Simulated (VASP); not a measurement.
Here is a VASP 6.6.1 calculation.

The input INCAR:

```
SYSTEM = CuSi16
ALGO = Normal
EDIFF = 1E-6
ENCUT = 520
GGA = PE
GGA_COMPAT = .FALSE.
ISIF = 2
ISMEAR = 0
LASPH = .TRUE.
LCHARG = .TRUE.
LELF = .TRUE.
LREAL = .FALSE.
LVHAR = .TRUE.
LWAVE = .FALSE.
NBANDS = 52
NELECT = 74.0
NELM = 120
PREC = Accurate
SIGMA = 0.02
```

The input KPOINTS:

```
k-points
0
G
  1 1 1
  0 0 0
```

POSCAR

```
CuSi16
1.0
    0.0000000000      5.4300000000      5.4300000000
    5.4300000000      0.0000000000      5.4300000000
    5.4300000000      5.4300000000      0.0000000000
Si Cu
16 1
Direct
   -0.1098540516      0.1307234807     -0.0668890424
    0.1787177716      0.2557962247     -0.1860625230
    0.1238975138     -0.0403299263      0.4614465009
   -0.1497184162      0.2582482505      0.5993795580
    0.2209327808      0.5059679558     -0.1461117864
    0.0988404236      0.7686864641      0.0229380295
   -0.0461503683      0.5630174033      0.4097962247
    0.2281322284      0.5936243094      0.4976025783
    0.4919299263     -0.1323860958      0.2229888582
    0.5666790976      0.1392562615      0.2007129834
    0.3943083794     -0.0911520258      0.5487435543
    0.3967498158     -0.1796757827      1.0010129834
    0.5523913444      0.4760305709      0.2255003683
    0.8399175875      0.5615689687      0.1691313996
    0.5550756906      0.5501734807      0.5134001842
    0.6368453039      0.6471596685      0.7245906077
    0.3093453039      0.2782749540      0.4561939227
```

Potentials or basis: VASP PAW PBE potentials, release 64 (Si, Cu).

Run with:

```console
$ cat potpaw_PBE.64/Si/POTCAR potpaw_PBE.64/Cu/POTCAR > POTCAR
$ mpirun -np 1 vasp_gam > vasp.out
```

Problem. Predict the largest force.

Solution. 0.280 eV/Å.

Forces in eV/Å, atoms in the order of the input:
```
Si  -0.081  0.065 -0.115
Si   0.097  0.172 -0.077
Si  -0.081  0.014  0.068
Si  -0.007  0.094  0.062
Si  -0.113  0.040  0.105
Si  -0.032 -0.049 -0.102
Si   0.201  0.010  0.082
Si   0.173 -0.068 -0.034
Si   0.069 -0.191 -0.192
Si  -0.158 -0.024  0.006
Si  -0.049  0.020  0.111
Si  -0.018  0.218  0.135
Si   0.019 -0.153 -0.008
Si   0.076  0.055 -0.116
Si   0.072 -0.167 -0.073
Si  -0.140 -0.040  0.127
Cu  -0.027  0.003  0.022
```

Caveat: the k points lie up to 1.00 Å⁻¹ apart, too coarse for converged energies, forces and pressures; the cell carries a net charge on a neutralising background, which shifts energy and pressure.

Timing: the PBE single point behind this (17 atoms in its input) took 92 s on one MPI rank of Intel Xeon (Emerald Rapids). The host was shared, so the time is rough.
